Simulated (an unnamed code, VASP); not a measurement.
## Two plane-wave programs on GaN

```xyz
12
Lattice="2.2489 -2.2489 0.0000 2.2489 0.0000 -2.2489 11.9945 7.4964 7.4964" Properties=species:S:1:pos:R:3 pbc="T T T"
Ga    5.8095    1.3116    3.5605
Ga    3.5605    1.3116    1.3116
Ga    8.0584    3.5605    3.5605
Ga   12.5563    5.8095    5.8095
Ga    8.0584    5.8095    5.8095
Ga    3.5605   -0.9374   -0.9374
N     6.9339    2.4360    2.4360
N     6.9339    0.1871    0.1871
N     6.9339    4.6850    4.6850
N    11.4318    6.9339    6.9339
N     6.9339    6.9339    6.9339
N     2.4360    0.1871    0.1871
```

Alike in both runs: task single point; functional r2SCAN; k mesh 10 × 10 × 2; occupations gaussian, width 0.05 eV; no spin polarisation.

|  | VASP | unnamed code |
| --- | --- | --- |
| version | VASP 6.6.1 | unnamed code |
| potentials or method | VASP PAW PBE potentials, release 64 (Ga_d, N), cutoff 520 eV | scalar-relativistic, plane waves, PAW |
| valence electrons in the cell | 108 | 108 |

The unnamed code gave:

```
gap on the k mesh at the Fermi level (eV)                     : 1.77
least direct gap on the mesh (eV)                             : 1.77
pressure (GPa)                                                : -1.6
traceless stress, the component that is largest in VASP (GPa) : 0.98
rms of the force components (eV/Å)                            : 0.189
```

Problem. What did VASP give for the same quantities?

Solution. gap on the k mesh at the Fermi level (eV): 1.77; least direct gap on the mesh (eV): 1.77; pressure (GPa): -0.6; traceless stress, the component that is largest in VASP (GPa): 0.93; rms of the force components (eV/Å): 0.197.

VASP's potentials were made for PBE, not for r2SCAN. Atom by atom the forces differ by 0.015 eV/Å (rms over components). The functional is the same, so the differences come from potentials, cutoffs and numerics.

Run times:

- unnamed code: 90 s of wall time on 2 threads of an Intel Xeon at 2.5 GHz (Skylake/Cascade Lake), started by `dft run input.yaml --threads 2 --pin off --max-ram 5120MiB --backend cpu --events-out ev --progress --plain --runs-dir out`.

Each time is that of a single run on a shared host, so it is rough. A time includes anything else that the run computed. The unnamed code was a development build. These times show the scale of the cost.
